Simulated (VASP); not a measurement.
Set up this calculation in VASP 6.6.1, as the native input.

```yaml
Task: single point
Functional: PBE
Dispersion: D3(BJ)
Potentials_or_basis: VASP PAW PBE potentials, release 64 (Mg, B)
Cutoff: 600 eV
k_mesh: 15 × 15 × 12
Occupations: gaussian, width 0.1 eV
Spin: no spin polarisation
Dipole_correction: no
Further_INCAR_settings: ALGO = Normal; EDIFF = 1e-06; NBANDS = 11
```

The structure of MgB2 lies in POSCAR:

```
MgB2
1.0
    2.9986847183      0.0000000000      0.0000000000
   -1.4993423591      2.5969371439      0.0000000000
    0.0000000000      0.0000000000      3.3695399780
Mg B
1 2
Direct
    0.0000000000      0.0000000000      0.0000000000
    0.3333333333      0.6666666667      0.5000000000
    0.6666666667      0.3333333333      0.5000000000
```

The input as run:

INCAR

```
SYSTEM = MgB2
ALGO = Normal
EDIFF = 1E-6
ENCUT = 600
GGA = PE
GGA_COMPAT = .FALSE.
ISIF = 2
ISMEAR = 0
IVDW = 12
LASPH = .TRUE.
LCHARG = .FALSE.
LREAL = .FALSE.
LWAVE = .FALSE.
NBANDS = 11
NELM = 120
PREC = Accurate
SIGMA = 0.1
```

KPOINTS

```
k-points
0
G
  15 15 12
  0 0 0
```

Potentials or basis: VASP PAW PBE potentials, release 64 (Mg, B).

Run with:

```sh
$ cat potpaw_PBE.64/Mg/POTCAR potpaw_PBE.64/B/POTCAR > POTCAR
$ mpirun -np 1 vasp_std > vasp.out
```

It gave:

```yaml
Pressure: 10.2 GPa
Band_gap_on_the_k_mesh: zero (bands 4 and 5 overlap by 4.19 eV)
Dispersion_energy_per_atom: -0.313 eV
```

Caveat: the cell stands under pressure.

Wall time 24 s on 1 thread of Intel Xeon 8481C, with other jobs on the host, peak memory 0.21 GiB.
